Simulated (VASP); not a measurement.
Input of a VASP 6.6.1 run:

Contents of INCAR:

```
PREC = Accurate
ENCUT = 500
EDIFF = 1E-8
ISMEAR = 0
SIGMA = 0.01
LREAL = False
LASPH = True
NELM = 120
ALGO = Normal
ISIF = 2
LWAVE = False
LCHARG = True
GGA = CA
NBANDS = 16
IBRION = 8
NSW = 1
LEPSILON = True
GGA_COMPAT = False
```

File KPOINTS:

```
Automatic mesh
0
Gamma
  8 8 8
```

POSCAR

```
ZnSe
1.0
    0.0000000000      2.7650844389      2.7650844389
    2.7650844389      0.0000000000      2.7650844389
    2.7650844389      2.7650844389      0.0000000000
Zn Se
1 1
Direct
    0.0000000000      0.0000000000      0.0000000000
    0.2500000000      0.2500000000      0.2500000000
```

Potentials or basis: VASP PAW LDA potentials, release 64 (Zn, Se).

Launch:

```bash
$ cat potpaw_LDA.64/Zn/POTCAR potpaw_LDA.64/Se/POTCAR > POTCAR
$ mpirun -np 1 vasp_std > vasp.out
```

(1) What does it give for the electronic dielectric tensor (diagonal)?

(2) Predict the Born charges (mean of the diagonal).

(3) What does it give for the highest phonon frequency at Γ, LO-TO splitting left out?

Answers

(1) 7.93.

(2) Zn +1.97; Se -1.97 e.

(3) 227 cm⁻¹.

Caveat: the cell stands under pressure or tension, which shifts response properties.

The LDA phonon run behind this took 18 min of wall time on one MPI rank of Intel Xeon 8259CL. The host was shared with other jobs.
